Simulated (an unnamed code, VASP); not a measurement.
# Two plane-wave programs on CoPtO2

```
CELL_PARAMETERS angstrom
2.81018 0.00000 0.00000
-1.40509 2.43369 0.00000
0.70786 0.00000 17.69662
ATOMIC_POSITIONS crystal
Co 0.66667 0.33333 0.83333
Co 0.33333 0.66667 0.16667
Co 0.00000 0.00000 0.50000
Pt 0.00000 0.00000 0.00000
Pt 0.66667 0.33333 0.33333
Pt 0.33333 0.66667 0.66667
O 0.99036 0.99997 0.88773
O 0.34297 0.66670 0.77893
O 0.65703 0.33330 0.22107
O 0.00964 0.00003 0.11227
O 0.32369 0.66663 0.55440
O 0.67631 0.33337 0.44560
```

Change from the starting cell: shear of c along a, cell held, atoms relaxed: +4.0 %.

Alike in both runs: functional PBEsol; k mesh 12 × 12 × 2; occupations gaussian, width 0.1 eV; no spin polarisation.

The unnamed code relaxed the structure, and its values are those at the end. VASP's run is a single point on that final structure, the one shown.

```csv
,VASP,unnamed code
version,VASP 6.6.1,unnamed code
potentials or method,"VASP PAW PBE potentials, release 64 (Co, Pt, O), cutoff 520 eV","scalar-relativistic, plane waves, PAW"
valence electrons in the cell,93,141
```

```csv
,VASP,unnamed code,unnamed code less VASP
gap on the k mesh at the Fermi level (eV),none,none,-
pressure (GPa),0.3,0.1,-0.14
rms of the force components (eV/Å),0.004,0.001,-0.0032
```

VASP's potentials were made for PBE, not for PBEsol. A gap of «none» marks a metal or a gap that the smearing closes. With one functional, cell and mesh, what is left measures potentials, basis and numerics. VASP's potentials hold 93 valence electrons a cell and the unnamed code's 141, so a difference there can come from the potentials and not from the codes. The unnamed code's warnings: stress scf threshold loose.

Spin-orbit coupling is off throughout.

How long it took:

|  | unnamed code | VASP |
| --- | --- | --- |
| wall time | 152 s | not given |
| run on | 1 thread | 1 core |
| processor | Intel Xeon 6975P-C (Granite Rapids) | Intel Xeon 6975P-C (Granite Rapids) |
| launch command | `dft run input.yaml --threads 1 --pin off --max-ram 2560MiB --backend cpu --events-out ev --progress --plain --runs-dir out` | `mpirun -np 1 vasp_std > vasp.out` |

Each time is that of a single run on a shared host, so it is rough. The unnamed code's time covers its whole relaxation, of 4 steps. The unnamed code was a development build. These times show the scale of the cost.
